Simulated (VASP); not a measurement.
**SiC: relaxation of cell and atoms with LDA**

SiC:

```
C Si
1.0
     0.00000    1.94287    1.94287
     1.94287    0.00000    1.94287
     1.94287    1.94287    0.00000
C Si
1 1
Direct
  0.00000 0.00000 0.00000
  0.50000 0.50000 0.50000
```

| Property | Result |
| --- | --- |
| Program | VASP 6.6.1 |
| Task | relaxation of cell and atoms |
| Functional | LDA |
| Potentials or basis | VASP PAW LDA potentials, release 64 (C, Si) |
| Cutoff | 600 eV |
| k mesh | 16 × 16 × 16 |
| Occupations | gaussian, width 0.1 eV |
| Spin | no spin polarisation |
| Target pressure | 30 GPa |
| Dipole correction | no |
| Further INCAR settings | ALGO = Normal; EDIFF = 1e-07; IBRION = 2; EDIFFG = -0.004; NSW = 70; ISIF = 3 |

* Relaxed volume: 7.35 Å³/atom
* Relaxed cell: a = 2.749 Å, b = 2.749 Å, c = 2.749 Å, α = 60.00°, β = 60.00°, γ = 60.00°
* Space group after relaxing (to 0.1 Å): Fm-3m (No. 225)
* Energy change on relaxing (the run minimises the enthalpy): -2.7 meV/atom
* Ionic steps: 3
* Pressure after relaxing: 30.0 GPa
* Band gap on the k mesh: zero (bands 4 and 5 overlap by 0.13 eV)

Step by step:
| step | energy change (eV) | largest force (eV/Å) | pressure (GPa) | volume (Å³) |
| --- | --- | --- | --- | --- |
| 1 | 0.0000 | 0.0000 | 30.76 | 14.67 |
| 2 | -0.0137 | 0.0000 | 28.78 | 14.74 |
| 3 | -0.0053 | 0.0000 | 30.00 | 14.70 |

Final structure:
```
CELL_PARAMETERS angstrom
0.00000 1.94411 1.94411
1.94411 0.00000 1.94411
1.94411 1.94411 0.00000
ATOMIC_POSITIONS crystal
C 0.00000 0.00000 0.00000
Si 0.50000 0.50000 0.50000
```

Levels at points of the mesh, in eV from the Fermi level:
```
           k point  band 1  band 2  band 3  band 4  band 5  band 6  band 7  band 8
(0.00, 0.00, 0.00)  -19.89   -0.07   -0.07   -0.07    8.88    8.88    8.88    9.80
(0.50, 0.00, 0.00)  -14.17  -12.60   -1.45   -1.45    5.68    5.68    6.71   10.79
(0.50, 0.50, 0.00)  -12.05  -11.00   -4.87   -4.87   -0.17    1.86   16.38   16.45
```

It took 21 s on 1 thread of Intel(R) Xeon(R) Platinum 8259CL CPU @ 2.50GHz (Skylake/Cascade Lake), on a shared host, peak memory 0.14 GiB.

Caveat: the cell is relaxed towards a set pressure, so the run minimises the enthalpy, not the energy; semilocal functionals underestimate gaps, and a narrow one can read as zero.
